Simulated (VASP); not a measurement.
Input of a VASP 6.6.1 run:

File INCAR:

```
SYSTEM = BaTiO3
ALGO = Normal
EDIFF = 1E-6
ENCUT = 600
GGA = CA
GGA_COMPAT = .FALSE.
ISIF = 2
ISMEAR = -1
KPAR = 4
LASPH = .TRUE.
LCHARG = .FALSE.
LDAU = .TRUE.
LDAUJ = 0 0 0
LDAUL = -1 2 -1
LDAUPRINT = 1
LDAUTYPE = 2
LDAUU = 0 8 0
LMAXMIX = 4
LREAL = .FALSE.
LWAVE = .FALSE.
NBANDS = 51
NELM = 200
PREC = Accurate
SIGMA = 0.05
```

Contents of KPOINTS:

```
k-points
0
G
  7 7 4
  0 0 0
```

The input POSCAR:

```
BaTiO3
1.0
   -3.9562233092     -0.0001172745      0.0000166450
   -0.0000807277     -0.0000846225     -3.9569517359
   -0.0002275716     -7.9137013567      0.0001090360
Ba Ti O
2 2 6
Direct
    0.0000169404      1.0000154575      0.4999768223
    0.0000003072      0.9999895016     -0.0000267330
    0.5000100428      0.5000219792      0.2499728584
    0.5000052298      0.5000078581      0.7499686404
    0.5000035908     -0.0000162058      0.2500316905
    0.5000007844      0.0000130424      0.7500207609
    0.4999797720      0.4999786621      0.5000198498
    0.4999903801      0.4999881444      0.0000168006
    0.9999982971      0.4999945792      0.2500094798
   -0.0000053348      0.5000069814      0.7500098203
```

Potentials or basis: VASP PAW LDA potentials, release 64 (Ba_sv, Ti_sv, O).

Run with:

```console
$ cat potpaw_LDA.64/Ba_sv/POTCAR potpaw_LDA.64/Ti_sv/POTCAR potpaw_LDA.64/O/POTCAR > POTCAR
$ mpirun -np 4 vasp_std > vasp.out
```

Problem. Predict the pressure.

Solution. 6.4 GPa.

Problem. What does it give for the band gap on the k mesh?

Solution. 2.78 eV.

Eigenvalues of the final occupation matrices:
| site | spin | trace | eigenvalues |
| --- | --- | --- | --- |
| site 3 d | 1 | 0.74 | 0.09 0.09 0.09 0.24 0.24 |
| site 3 d | 2 | 0.74 | 0.09 0.09 0.09 0.24 0.24 |
| site 4 d | 1 | 0.74 | 0.09 0.09 0.09 0.24 0.24 |
| site 4 d | 2 | 0.74 | 0.09 0.09 0.09 0.24 0.24 |

Caveat: the cell stands under pressure; spin-orbit coupling is left out, which moves the levels of the heavy elements. A k mesh can miss the band edges.

The LDA+U single point behind this (10 atoms in its input) took 4.1 min (wall time) on 4 MPI ranks of Intel Xeon Platinum 8259CL (Skylake/Cascade Lake). The host was shared with other jobs.
